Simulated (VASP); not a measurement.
# Al3C in VASP: notebook

Al3C is run at these levels: PBE; tasks: single point.

All numbers are computed with VASP 6.6.1; they aren't measurements. Logs are shortened: lines on timing, memory, paths and dates and some standing lists are left out, and cuts for length are marked.

### Step 1. The cell of the first run

The cell holds a slab with vacuum, 4 atoms: a = 2.857 Å, b = 2.857 Å, c = 21.601 Å, α = 90.00°, β = 90.00°, γ = 120.00°.

### Step 2. Single point, PBE, collinear spin

Contents of INCAR:

```
PREC = Accurate ; ENCUT = 520
EDIFF = 1E-6 ; ISMEAR = 0
SIGMA = 0.1 ; LREAL = False
LASPH = True ; NELM = 200
ALGO = Normal ; ISIF = 2
LWAVE = False ; LCHARG = False
ISPIN = 2 ; MAGMOM = 0 0 0 2
LORBIT = 11 ; LDIPOL = True
IDIPOL = 3 ; DIPOL = 0.5 0.5 0.339
GGA = PE ; NBANDS = 18
GGA_COMPAT = False ; NELMDL = -8
```

Contents of KPOINTS:

```
Automatic mesh
0
Gamma
  9 9 1
```

Contents of POSCAR:

```
Al3C
1.0
    2.8567582918      0.0000000000      0.0000000000
   -1.4283791459      2.4740252532      0.0000000000
    0.0000000000      0.0000000000     21.6013782090
Al C
3 1
Direct
    0.6666666667      0.3333333333      0.1851733700
    0.3333333333      0.6666666667      0.2916813796
    0.0000000000      0.0000000000      0.3981865474
    0.3333333333     -0.3333333333      0.4796628302
```

Potentials or basis: VASP PAW PBE potentials, release 64 (Al, C).

Launch:

```sh
$ cat potpaw_PBE.64/Al/POTCAR potpaw_PBE.64/C/POTCAR > POTCAR
$ mpirun -np 1 vasp_std > vasp.out
```

OUTCAR:

```text
PREC = Accurate
   ENCUT = 520
   EDIFF = 1E-6
   ISMEAR = 0
   LREAL = False
   LASPH = True
   NELM = 200
   ISIF = 2
   ISPIN = 2
   LORBIT = 11
   GGA = PE
   NELMDL = -8

 ion  position               nearest neighbor table
   1  0.667  0.333  0.185-   2 2.83   2 2.83   2 2.83
   2  0.333  0.667  0.292-   3 2.83   3 2.83   3 2.83   1 2.83   1 2.83   1 2.83
   3  0.000  0.000  0.398-   4 2.41   4 2.41   4 2.41   2 2.83   2 2.83   2 2.83
   4  0.333  0.667  0.480-   3 2.41   3 2.41   3 2.41

  LATTYP: Found a hexagonal cell.
 ALAT       =     2.8567582918
 C/A-ratio  =     7.5615001350

  Lattice vectors:

 A1 = (   2.8567582918,   0.0000000000,   0.0000000000)
 A2 = (  -1.4283791459,   2.4740252532,   0.0000000000)
 A3 = (   0.0000000000,   0.0000000000,  21.6013782090)

Analysis of symmetry for initial positions (statically):
=====================================================================
 Subroutine PRICEL returns:
 Original cell was already a primitive cell.

 Routine SETGRP: Setting up the symmetry group for a
 hexagonal supercell.

 Subroutine GETGRP returns: Found  6 space group operations
 (whereof  6 operations were pure point group operations)
 out of a pool of 24 trial point group operations.

The static configuration has the point symmetry C_3v.

Analysis of symmetry for dynamics (positions and initial velocities):
=====================================================================
 Subroutine PRICEL returns:
 Original cell was already a primitive cell.

 Routine SETGRP: Setting up the symmetry group for a
 hexagonal supercell.

 Subroutine GETGRP returns: Found  6 space group operations
 (whereof  6 operations were pure point group operations)
 out of a pool of 24 trial point group operations.

The dynamic configuration has the point symmetry C_3v.

Analysis of structural, dynamic, and magnetic symmetry:
=====================================================================
 Subroutine PRICEL returns:
 Original cell was already a primitive cell.

 Routine SETGRP: Setting up the symmetry group for a
 hexagonal supercell.

 Subroutine GETGRP returns: Found  6 space group operations
 (whereof  6 operations were pure point group operations)
 out of a pool of 24 trial point group operations.

The overall configuration has the point symmetry C_3v.

 Subroutine INISYM returns: Found  6 space group operations
 (whereof  6 operations are pure point group operations),
 and found     1 'primitive' translations

----------------------------------------------------------------------------------------

                                     Primitive cell

  volume of cell :     152.6719

  direct lattice vectors                    reciprocal lattice vectors
     2.856758292  0.000000000  0.000000000     0.350047116  0.202099796  0.000000000
    -1.428379146  2.474025253  0.000000000     0.000000000  0.404199593  0.000000000
     0.000000000  0.000000000 21.601378209     0.000000000  0.000000000  0.046293343

  length of vectors
     2.856758292  2.856758292 21.601378209     0.404199593  0.404199593  0.046293343

  position of ions in fractional coordinates (direct lattice)
     0.666666667  0.333333333  0.185173370
     0.333333333  0.666666667  0.291681380
     0.000000000  0.000000000  0.398186547
     0.333333333  0.666666667  0.479662830

  ion indices of the primitive-cell ions
   primitive index   ion index
                 1           1
                 2           2
                 3           3
                 4           4

----------------------------------------------------------------------------------------

 KPOINTS: Automatic mesh

Automatic generation of k-mesh.
 Grid dimensions read from file:
 generate k-points for:    9    9    1

[... 24 lines left out ...]
  0.444444 -0.000000  0.000000      6.000000
  0.111111  0.111111  0.000000      6.000000
  0.222222  0.111111  0.000000     12.000000
  0.333333  0.111111  0.000000     12.000000
  0.444444  0.111111  0.000000      6.000000
  0.222222  0.222222  0.000000      6.000000
  0.333333  0.222222  0.000000     12.000000
  0.333333  0.333333  0.000000      2.000000
   k-points           NKPTS =     12   k-points in BZ     NKDIM =     12   number of bands    NBANDS=     18
   number of dos      NEDOS =    301   number of ions     NIONS =      4
   total plane-waves  NPLWV =  93312
   dimension x,y,z NGX =    24 NGY =   24 NGZ =  162
   dimension x,y,z NGXF=    48 NGYF=   48 NGZF=  324
   ions per type =               3   1
   NGX,Y,Z   is equivalent  to a cutoff of  13.97, 13.97, 12.47 a.u.
   NGXF,Y,Z  is equivalent  to a cutoff of  27.93, 27.93, 24.94 a.u.
 SYSTEM =  unknown system
   PREC   = accura    normal or accurate (medium, high low for compatibility)
   ISTART =      0    job   : 0-new  1-cont  2-samecut
   ICHARG =      2    charge: 1-file 2-atom 10-const
   ISPIN  =      2    spin polarized calculation?
   LNONCOLLINEAR =      F non collinear calculations
   LSORBIT =      F    spin-orbit coupling
   LASPH  =      T    aspherical Exc in radial PAW
   ENCUT  =  520.0 eV  38.22 Ry    6.18 a.u.   5.31  5.31 40.16*2*pi/ulx,y,z
   NELM   =    200;   NELMIN=  2; NELMDL= -8     # of ELM steps
   EDIFF  = 0.1E-05   stopping-criterion for ELM
   LREAL  =      F    real-space projection
   EDIFFG = 0.1E-04   stopping-criterion for IOM
   NSW    =      0    number of steps for IOM
   IBRION =     -1    ionic relax: 0-MD 1-quasi-New 2-CG
   NFREE  =      0    steps in history (QN), initial steepest desc. (CG)
   ISIF   =      2    stress and relaxation
   ISYM   =      2    0-nonsym 1-usesym 2-fastsym
   POTIM  = 0.5000    time-step for ionic-motion
   TEBEG  =    0.0;   TEEND  =   0.0 temperature during run
   PSTRESS=    0.0 pullay stress
   NELECT =      13.0000    total number of electrons
   NUPDOWN=      -1.0000    fix difference up-down
   EMIN   =  10.00;   EMAX   =-10.00  energy-range for DOS
   EFERMI =   0.00;   METHOD = LEGACY
   ISMEAR =     0;   SIGMA  =   0.10  broadening in eV -4-tet -1-fermi 0-gaus
   EFERMI_NEDOS =   21; number of points for ismear=-14 and -15
   IALGO  =     38    algorithm
   IMIX   =      4    mixing-type and parameters
     AMIX     =   0.40;   BMIX     =  1.00
     AMIX_MAG =   1.60;   BMIX_MAG =  1.00
  volume/ion in A,a.u.               =      38.17       257.57
  Fermi-wavevector in a.u.,A,eV,Ry     =   0.720227  1.361032  7.057714  0.518727
  Thomas-Fermi vector in A             =   1.809625
   LORBIT       =     11    0 simple, 1 ext, 2 COOP (PROOUT), +10 PAW based schemes
   GGA     = PE    functional components
   LHFCALC =     F    Hartree Fock is set to
   AEXX    =    0.0000 exact exchange contribution
   IVDW    =     0    specifies the selected vdW correction
   LEPSILON=     F    determine dielectric tensor
   LRPA    =     F    only Hartree local field effects (RPA)
 spin polarized calculation
 Gauss-broadening in eV      SIGMA  =   0.10
  energy-cutoff  :      520.00
  volume of cell :      152.67
 maximum number of plane-waves:      4139
 NGX is ok and might be reduce to    24

 number of electron      13.0000000 magnetization       0.0004883

 dipolmoment           0.000000      0.000000      0.107893 electrons x Angstroem

 Free energy of the ion-electron system (eV)
  ---------------------------------------------------
  ext. energy  EPLUGINS =         0.00000000
  ---------------------------------------------------
  free energy    TOTEN  =       -15.38108191 eV

  energy without entropy =      -15.36361109  energy(sigma->0) =      -15.37234650

 E-fermi :  -0.4374     XC(G=0):  -4.7615

 val. band max:       -0.4597668578   @ k =   0.3333  -0.0000   0.0000
 cond. band min:      -0.4028314366   @ k =   0.2222  -0.0000   0.0000
 fundamental gap:      0.0569354212
 Fermi energy:        -0.4374442236

 spin component 1

 k-point     1 :       0.0000    0.0000    0.0000
  band No.  band energies     occupation
      1     -12.3713      1.00000
      2     -10.8056      1.00000
      3      -8.7661      1.00000
      4      -5.9233      1.00000
      5      -3.1833      1.00000
      6      -0.2278      0.00151
[... 228 lines left out ...]
      4      -3.1829      1.00000
      5      -2.8244      1.00000
      6      -2.6831      1.00000
[... 10 lines left out ...]
     17       8.7611      0.00000
     18       9.2803      0.00000
 Fermi energy:        -0.4374442236

 spin component 2

 k-point     1 :       0.0000    0.0000    0.0000
  band No.  band energies     occupation
      1     -12.3710      1.00000
      2     -10.8055      1.00000
      3      -8.7660      1.00000
      4      -5.9232      1.00000
      5      -3.1830      1.00000
      6      -0.2276      0.00150
[... 229 lines left out ...]
      5      -2.8242      1.00000
      6      -2.6830      1.00000
[... 10 lines left out ...]
     17       8.7611      0.00000
     18       9.2803      0.00000

------------------------ aborting loop because EDIFF is reached ----------------------------------------

 vacuum level on the upper side and lower side of the slab       (xc-potential included)         1.340        -1.355

  FORCE on cell =-STRESS in cart. coord.  units (eV):
  Direction    XX          YY          ZZ          XY          YZ          ZX
  --------------------------------------------------------------------------------------
  -------------------------------------------------------------------------------------
  Total       -2.4121970     -2.4121970     -3.6078711      0.0000000     -0.0000000      0.0000000
  in kB      -25.3142039    -25.3142039    -37.8619092      0.0000000     -0.0000000      0.0000000
  external PRESSURE =     -29.4967723 kB  Pullay stress =       0.0000000 kB

 VOLUME and BASIS-vectors are now :
 -----------------------------------------------------------------------------
  energy-cutoff  :      520.00
  volume of cell :      152.67
      direct lattice vectors                 reciprocal lattice vectors
     2.856758292  0.000000000  0.000000000     0.350047116  0.202099796  0.000000000
    -1.428379146  2.474025253  0.000000000     0.000000000  0.404199593  0.000000000
     0.000000000  0.000000000 21.601378209     0.000000000  0.000000000  0.046293343

 POSITION                                       TOTAL-FORCE (eV/Angst)
 -----------------------------------------------------------------------------------
      1.42838      0.82468      4.00000        -0.000000     -0.000000     -0.077409
     -0.00000      1.64935      6.30072        -0.000000     -0.000000      0.112526
      0.00000      0.00000      8.60138        -0.000000     -0.000000      2.070215
     -0.00000      1.64935     10.36138         0.000000      0.000000     -2.105332
 -----------------------------------------------------------------------------------
    total drift:                                0.000000     -0.000000     -0.000063

  FREE ENERGIE OF THE ION-ELECTRON SYSTEM (eV)
  ---------------------------------------------------
  free  energy   TOTEN  =       -15.3810819058 eV

  energy  without entropy=      -15.3636110934  energy(sigma->0) =      -15.37234650

 vacuum level on the upper side and lower side of the slab         6.207         3.445

 total charge

# of ion       s       p       d       tot
------------------------------------------
    1        0.444   0.315   0.000   0.759
    2        0.426   0.340   0.000   0.766
    3        0.403   0.338   0.000   0.741
    4        1.037   0.986   0.000   2.024
--------------------------------------------------
tot          2.310   1.980   0.000   4.290

 magnetization (x)

# of ion       s       p       d       tot
------------------------------------------
    1        0.000   0.000   0.000   0.000
    2        0.000   0.000   0.000   0.000
    3       -0.000   0.000   0.000   0.000
    4        0.000   0.000   0.000   0.000
--------------------------------------------------
tot          0.000   0.000   0.000   0.000
```

Wall time 8.8 min (1 thread of Intel Xeon 8259CL, shared host); peak memory 0.37 GiB.

Results:

- Free energy: -15.3811 eV
- Largest force: 2.105 eV/Å
- Net moment: 0.00 μB per cell
- Valence electrons inside the program's atomic spheres: Al 0.76, 0.77, 0.74; C 2.02

Forces in eV/Å, atoms in the order of the input:
```
Al   0.000  0.000 -0.077
Al   0.000  0.000  0.113
Al   0.000  0.000  2.070
C    0.000  0.000 -2.105
```

### Step 3. Single point, PBE, collinear spin

Contents of INCAR:

```
SYSTEM = Al3C
PREC = Accurate ; ENCUT = 520
EDIFF = 1E-6 ; ISMEAR = 0
SIGMA = 0.1 ; LREAL = .False.
LASPH = .True. ; NELM = 200
ALGO = Normal ; ISIF = 2
LWAVE = .False. ; LCHARG = .True.
ISPIN = 2 ; MAGMOM = 0 0 0 2
LORBIT = 11 ; LDIPOL = .True.
IDIPOL = 3 ; DIPOL = 0.5 0.5 0.348
GGA = PE ; LELF = .True.
LVHAR = .True. ; LVACPOTAV = .True.
NBANDS = 18 ; GGA_COMPAT = .False.
NELMDL = -8
```

Contents of KPOINTS:

```
regular mesh
0
Gamma
  9 9 1
  0 0 0
```

Changes to POSCAR since step 2:

```diff
@@ -11,2 +11,2 @@
     0.0000000000      0.0000000000      0.3981865474
-    0.3333333333     -0.3333333333      0.4796628302
+    0.3333333333     -0.3333333333      0.5153087040
```

Potentials or basis: VASP PAW PBE potentials, release 64 (Al, C).

Launch:

```sh
$ cat potpaw_PBE.64/Al/POTCAR potpaw_PBE.64/C/POTCAR > POTCAR
$ mpirun -np 1 vasp_std > vasp.out
```

Wall time 8 min (1 thread of Intel Xeon 8259CL, shared host); peak memory 0.37 GiB.

The run converged. Its results:

```yaml
Free_energy: -13.8768 eV
Largest_force: 1.513 eV/Å
Net_moment: 0.73 μB per cell
Site_moments: Al +0.00, +0.01 (each value once); C +0.34 μB
Valence_electrons_inside_the_program's_atomic_spheres: Al 0.76, 0.77, 0.73; C 1.95
```

Forces in eV/Å, atoms in the order of the input:
```
Al   0.000  0.000 -0.258
Al   0.000  0.000  0.037
Al   0.000  0.000  1.513
C    0.000  0.000 -1.292
```

Levels at points of the mesh, in eV from the Fermi level:
Spin up:
```tsv
k point	band 4	band 5	band 6	band 7	band 8	band 9
(0.00, 0.00, 0.00)	-6.10	-3.29	-0.92	1.83	2.79	2.79
```
Spin down:
| k point | band 4 | band 5 | band 6 | band 7 | band 8 | band 9 |
| --- | --- | --- | --- | --- | --- | --- |
| (0.00, 0.00, 0.00) | -6.02 | -3.04 | -0.31 | 2.07 | 3.50 | 3.50 |

Caveat: a moment this small can come from the mesh or the smearing.

### Step 4. Single point, PBE, collinear spin

Contents of INCAR:

```
SYSTEM = Al3C
PREC = Accurate
ENCUT = 520
EDIFF = 1E-6
ISMEAR = 0
SIGMA = 0.1
LREAL = .FALSE.
LASPH = .TRUE.
NELM = 200
ALGO = Normal
ISIF = 2
LWAVE = .FALSE.
LCHARG = .TRUE.
ISPIN = 2
MAGMOM = 0 0 0 2
LORBIT = 11
LDIPOL = .TRUE.
IDIPOL = 3
DIPOL = 0.5 0.5 0.361
GGA = PE
LELF = .TRUE.
LVHAR = .TRUE.
LVACPOTAV = .TRUE.
NBANDS = 18
GGA_COMPAT = .FALSE.
NELMDL = -8
```

Contents of KPOINTS:

```
regular mesh
0
G
  9 9 1
  0 0 0
```

Changes to POSCAR since step 3:

```diff
@@ -11,2 +11,2 @@
     0.0000000000      0.0000000000      0.3981865474
-    0.3333333333     -0.3333333333      0.5153087040
+    0.3333333333     -0.3333333333      0.5708607150
```

Potentials or basis: VASP PAW PBE potentials, release 64 (Al, C).

Launch:

```sh
$ cat potpaw_PBE.64/Al/POTCAR potpaw_PBE.64/C/POTCAR > POTCAR
$ mpirun -np 1 vasp_std > vasp.out
```

OUTCAR:

```text
SYSTEM = Al3C
   PREC = Accurate
   ENCUT = 520
   EDIFF = 1E-6
   ISMEAR = 0
   LREAL = .FALSE.
   LASPH = .TRUE.
   NELM = 200
   ISIF = 2
   ISPIN = 2
   LORBIT = 11
   GGA = PE
   NELMDL = -8

 ion  position               nearest neighbor table
   1  0.667  0.333  0.185-   2 2.83   2 2.83   2 2.83
   2  0.333  0.667  0.292-   3 2.83   3 2.83   3 2.83   1 2.83   1 2.83   1 2.83
   3  0.000  0.000  0.398-   2 2.83   2 2.83   2 2.83
   4  0.333  0.667  0.571-

  LATTYP: Found a hexagonal cell.
 ALAT       =     2.8567582918
 C/A-ratio  =     7.5615001350

  Lattice vectors:

 A1 = (   2.8567582918,   0.0000000000,   0.0000000000)
 A2 = (  -1.4283791459,   2.4740252532,   0.0000000000)
 A3 = (   0.0000000000,   0.0000000000,  21.6013782090)

Analysis of symmetry for initial positions (statically):
=====================================================================
 Subroutine PRICEL returns:
[... 700 lines left out ...]
  Direction    XX          YY          ZZ          XY          YZ          ZX
  --------------------------------------------------------------------------------------
  -------------------------------------------------------------------------------------
  Total       -4.1270559     -4.1270559      0.3001106      0.0000000      0.0000000     -0.0000000
  in kB      -43.3103651    -43.3103651      3.1494360      0.0000000      0.0000000     -0.0000000
  external PRESSURE =     -27.8237647 kB  Pullay stress =       0.0000000 kB

 VOLUME and BASIS-vectors are now :
 -----------------------------------------------------------------------------
  energy-cutoff  :      520.00
  volume of cell :      152.67
      direct lattice vectors                 reciprocal lattice vectors
     2.856758292  0.000000000  0.000000000     0.350047116  0.202099796  0.000000000
    -1.428379146  2.474025253  0.000000000     0.000000000  0.404199593  0.000000000
     0.000000000  0.000000000 21.601378209     0.000000000  0.000000000  0.046293343

 POSITION                                       TOTAL-FORCE (eV/Angst)
 -----------------------------------------------------------------------------------
      1.42838      0.82468      4.00000         0.000000      0.000000     -0.233177
     -0.00000      1.64935      6.30072         0.000000      0.000000     -0.023980
      0.00000      0.00000      8.60138         0.000000      0.000000      0.477488
     -0.00000      1.64935     12.33138        -0.000000     -0.000000     -0.220332
 -----------------------------------------------------------------------------------
    total drift:                                0.000000     -0.000000      0.000004

  FREE ENERGIE OF THE ION-ELECTRON SYSTEM (eV)
  ---------------------------------------------------
  free  energy   TOTEN  =       -13.1211793211 eV

  energy  without entropy=      -13.0963517396  energy(sigma->0) =      -13.10876553

 vacuum level on the upper side and lower side of the slab         5.939         3.813

 total charge

# of ion       s       p       d       tot
------------------------------------------
    1        0.453   0.311   0.000   0.764
    2        0.426   0.348   0.000   0.774
    3        0.451   0.305   0.000   0.756
    4        1.059   0.881   0.000   1.940
--------------------------------------------------
tot          2.389   1.845   0.000   4.234

 magnetization (x)

# of ion       s       p       d       tot
------------------------------------------
    1        0.002   0.004   0.000   0.006
    2        0.003   0.002   0.000   0.005
    3        0.002   0.002   0.000   0.004
    4        0.013   0.343   0.000   0.356
--------------------------------------------------
tot          0.020   0.351   0.000   0.371
```

Wall time 7.4 min (1 thread of Intel Xeon 8259CL, shared host); peak memory 0.38 GiB.

What came out:

```
Free energy                                           : -13.1212 eV
Largest force                                         : 0.477 eV/Å
Net moment                                            : 0.80 μB per cell
Site moments                                          : Al +0.01, +0.00 (each value once); C +0.36 μB
Valence electrons inside the program's atomic spheres : Al 0.76, 0.77 (each value once); C 1.94
```

Forces on the atoms (eV/Å):
```
Al   0.000  0.000 -0.233
Al   0.000  0.000 -0.024
Al   0.000  0.000  0.477
C    0.000  0.000 -0.220
```

Levels at points of the mesh, in eV from the Fermi level:
Spin up:
```
           k point  band 3  band 4  band 5  band 6  band 7  band 8  band 9  band 10
(0.00, 0.00, 0.00)   -8.91   -6.17   -3.11   -1.61    0.87    3.04    3.04     3.49
```
Spin down:
```tsv
k point	band 3	band 4	band 5	band 6	band 7	band 8	band 9	band 10
(0.00, 0.00, 0.00)	-8.88	-6.14	-3.02	-0.14	1.13	3.43	3.43	3.56
```

Caveat: a moment this small can come from the mesh or the smearing.

### Step 5. Overview

```csv
cell,gap on the mesh (eV),moment (μB),largest force (eV/Å)
"as given, atomic positions A",none,0.00,2.11
"as given, atomic positions B",none,0.73,1.51
"as given, atomic positions C",none,0.80,0.48
```

Alike in all rows: task single point; level PBE; potentials or basis VASP PAW PBE potentials, release 64 (Al, C); spin collinear; k mesh 9 × 9 × 1; cutoff (eV) 520; smearing gaussian 0.1 eV.

Caveats: a moment this small can come from the mesh or the smearing (at least some runs).

Absolute energies hang on the potentials; compare differences alone.

The gap in the log of VASP goes by the Fermi energy; the results here count the filled bands.